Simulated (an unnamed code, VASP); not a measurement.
# BP in VASP and in the unnamed code

```
B P
1.0
    -0.00378    2.26900    2.26900
     2.26900   -0.00378    2.26900
     2.26522    2.26522    0.00000
B P
1 1
Direct
  0.00000 0.00000 0.00000
  0.25000 0.25000 0.25000
```

Alike in both runs: task single point; functional PBE; k mesh 8 × 8 × 8; occupations fermi-dirac, width 0.05 eV; no spin polarisation.

```csv
,VASP,unnamed code
version,VASP 6.6.1,unnamed code
potentials or method,"VASP PAW PBE potentials, release 64 (B, P), cutoff 500 eV","plane waves, PAW"
valence electrons in the cell,8,8
```

The unnamed code gave:

| Property | Result |
| --- | --- |
| pressure (GPa) | 1.1 |
| traceless stress, the component that is largest in VASP (GPa) | 0.69 |

Problem. What did VASP give for the same quantities?

Solution. Pressure (GPa): 0.9; traceless stress, the component that is largest in VASP (GPa): 0.69.

With one functional, cell and mesh, what is left measures potentials, basis and numerics. The unnamed code's warnings: stress scf threshold loose.
